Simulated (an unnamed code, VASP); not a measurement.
Two plane-wave programs on AlGa3Sb2

File INCAR:

```
  PREC = Accurate
  ENCUT = 500
  EDIFF = 1E-7
  ISMEAR = 0
  SIGMA = 0.1
  LREAL = F
  LASPH = T
  NELM = 120
  ALGO = Normal
  ISIF = 3
  LWAVE = F
  LCHARG = F
  GGA = PE
  IBRION = 2
  NSW = 90
  EDIFFG = -0.04
  GGA_COMPAT = F
  NELMIN = 4
```

File KPOINTS:

```
Automatic mesh
0
Gamma
  6 6 2
```

The input POSCAR:

```
AlGa3Sb2
1.0
    4.4900848800      0.0000000000      0.0000000000
   -2.2450424400      3.8885275700      0.0000000000
    0.0000000000      0.0000000000      8.1951744700
Al Ga Sb
1 3 2
Direct
    0.0000000000      0.0000000000      0.0000000000
    0.3333333300      0.6666666700      0.5000000000
    0.6666666700      0.3333333300      0.5000000000
    0.0000000000      0.0000000000      0.5000000000
    0.0000000000      0.0000000000      0.7508386300
    0.0000000000      0.0000000000      0.2491613700
```

Input for the unnamed code:

```yaml
crystal:
  lattice:
    - [4.49008488, 0.0, 0.0]
    - [-2.24504244, 3.88852757, 0.0]
    - [0.0, 0.0, 8.19517447]
  atoms:
    - { symbol: Al, position: [0.0, 0.0, 0.0] }
    - { symbol: Ga, position: [0.33333333, 0.66666667, 0.5] }
    - { symbol: Ga, position: [0.66666667, 0.33333333, 0.5] }
    - { symbol: Ga, position: [0.0, 0.0, 0.5] }
    - { symbol: Sb, position: [0.0, 0.0, 0.75083863] }
    - { symbol: Sb, position: [0.0, 0.0, 0.24916137] }
basis:
  ecutwfc: 420
kpoints:
  mp_grid: { grid: [6, 6, 2] }
hamiltonian:
  xc: pbe
scf:
  occupations: { method: gaussian, width: 0.1 }
  lower_state_search: "off"
output:
  forces: true
  stress: true
  eigenvalues: true
relax:
  adjacent_minimum: "off"
  f_tol: 0.04
  max_steps: 70
  cell: { stress_tol: 0.4 }
```

Alike in both runs: task relaxation of cell and atoms; functional PBE; k mesh 6 × 6 × 2; occupations gaussian, width 0.1 eV; no spin polarisation.

```csv
,VASP,unnamed code
version,VASP 6.6.1,unnamed code
potentials or method,"VASP PAW PBE potentials, release 64 (Al, Ga_d, Sb_d_GW)","scalar-relativistic, plane waves, PAW"
plane-wave cutoff (eV),500,420
valence electrons in the cell,72,72
```

The unnamed code gave:

- gap on the k mesh at the Fermi level, each at its own relaxed structure (eV): none
- relaxed volume (Å³/atom): 35.90
- relaxed length of the cell vector where the two differ most in proportion (Å): 4.857

Problem. Which values does VASP return?

Solution. gap on the k mesh at the Fermi level, each at its own relaxed structure (eV): none; relaxed volume (Å³/atom): 35.46; relaxed length of the cell vector where the two differ most in proportion (Å): 4.825.

A gap of «none» marks a metal or a gap that the smearing closes.

The k mesh is coarse, so the values compare programs but aren't converged. Spin-orbit coupling is off throughout. Noted on VASP's run: the volume moved by over 15 %.

Cost of the runs:

- unnamed code: 200 s of wall time on 1 thread of an Intel Xeon at 2.5 GHz (Skylake/Cascade Lake), started by `dft run input.yaml --threads 1 --pin off --max-ram 2560MiB --backend cpu --events-out ev --progress --plain --runs-dir out`.

Each time is that of a single run on a host shared with other jobs, which can slow it. The unnamed code's time covers its whole relaxation, of 14 steps. The unnamed code was a development build.
